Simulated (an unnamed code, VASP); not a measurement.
# AlFe3B: VASP beside the unnamed code

File INCAR:

```
SYSTEM = AlFe3B
PREC     = Accurate       ! precision mode
ENCUT    = 520            ! plane-wave cutoff, eV
EDIFF    = 1E-6           ! SCF threshold, eV
ISMEAR   = 0              ! smearing method
SIGMA    = 0.1            ! smearing width, eV
LREAL    = .False.        ! projectors in reciprocal space
LASPH    = .True.         ! aspherical terms in the spheres
NELM     = 150            ! most SCF steps
ALGO     = Normal         ! electronic algorithm
ISIF     = 2              ! what is computed and relaxed
LWAVE    = .False.        ! write WAVECAR
LCHARG   = .True.         ! write CHGCAR
ISPIN    = 2              ! spin polarisation
MAGMOM   = 0 4 4 4 0      ! initial moments
LORBIT   = 11             ! projections on sites
LMAXMIX  = 4              ! l up to which the mixer works
GGA      = PE             ! functional
LELF     = .True.         ! ELF
LVHAR    = .True.       
NBANDS   = 27             ! bands
```

KPOINTS

```
regular mesh
0
Gamma
  6 6 6
  0 0 0
```

POSCAR

```
AlFe3B
1.0
    3.8223220000      0.0000000000      0.0000000000
    0.0000000000      3.8223220000      0.0000000000
    0.0000000000      0.0000000000      3.8223220000
Al Fe B
1 3 1
Direct
    0.5000000000      0.5000000000      0.5000000000
    0.5000000000      0.0000000000      0.0000000000
    0.0000000000      0.5000000000      0.0000000000
    0.0000000000      0.0000000000      0.5000000000
    0.0000000000      0.0000000000      0.0000000000
```

Input for the unnamed code:

```yaml
crystal:
  lattice:
    - [3.822322, 0.0, 0.0]
    - [0.0, 3.822322, 0.0]
    - [0.0, 0.0, 3.822322]
  atoms:
    - { symbol: Al, position: [0.5, 0.5, 0.5] }
    - { symbol: Fe, position: [0.5, 0.0, 0.0], spin: 4.0 }
    - { symbol: Fe, position: [0.0, 0.5, 0.0], spin: 4.0 }
    - { symbol: Fe, position: [0.0, 0.0, 0.5], spin: 4.0 }
    - { symbol: B, position: [0.0, 0.0, 0.0] }
basis:
  ecutwfc: 420
kpoints:
  mp_grid: { grid: [6, 6, 6] }
hamiltonian:
  xc: pbe
scf:
  occupations: { method: gaussian, width: 0.1 }
output:
  forces: true
  stress: true
  eigenvalues: true
  populations: true
magnetization:
  spin_polarized: true
```

Alike in both runs: task single point; functional PBE; k mesh 6 × 6 × 6; occupations gaussian, width 0.1 eV; collinear spin.

```csv
,VASP,unnamed code
version,VASP 6.6.1,unnamed code
potentials or method,"VASP PAW PBE potentials, release 64 (Al, Fe, B)","scalar-relativistic, plane waves, PAW"
plane-wave cutoff (eV),520,420
valence electrons in the cell,30,54
```

The unnamed code gave:

* gap on the k mesh at the Fermi level (eV): none
* pressure (GPa): -1.2
* net moment per atom (μB): 0.82
* size of the moment on the site where the two differ most (μB): 1.38

Q: Estimate VASP's values.

A: gap on the k mesh at the Fermi level (eV): none; pressure (GPa): -0.8; net moment per atom (μB): 0.82; size of the moment on the site where the two differ most (μB): 1.48.

Site moments also hang on the region over which each program counts them. A gap of «none» marks a metal or a gap that the smearing closes. The functional is the same, so the differences come from potentials, cutoffs and numerics. VASP's potentials hold 30 valence electrons a cell and the unnamed code's 54, so a difference there can come from the potentials and not from the codes.

Time and hardware:

|  | VASP | unnamed code |
| --- | --- | --- |
| wall time | not given | 11 s |
| run on | 1 core | 1 thread |
| processor | Intel Xeon 6975P-C (Granite Rapids) | Arm Neoverse V1 |
| launch command | `mpirun -np 1 vasp_std > vasp.out` | `dft run input.yaml --threads 1 --pin off --max-ram 2560MiB --backend cpu --events-out ev --progress --plain --runs-dir out` |

Each run was timed once on a host shared with other jobs, which can slow it. A run may also have computed things that aren't shown. The unnamed code was a development build. These times show the scale of the cost.
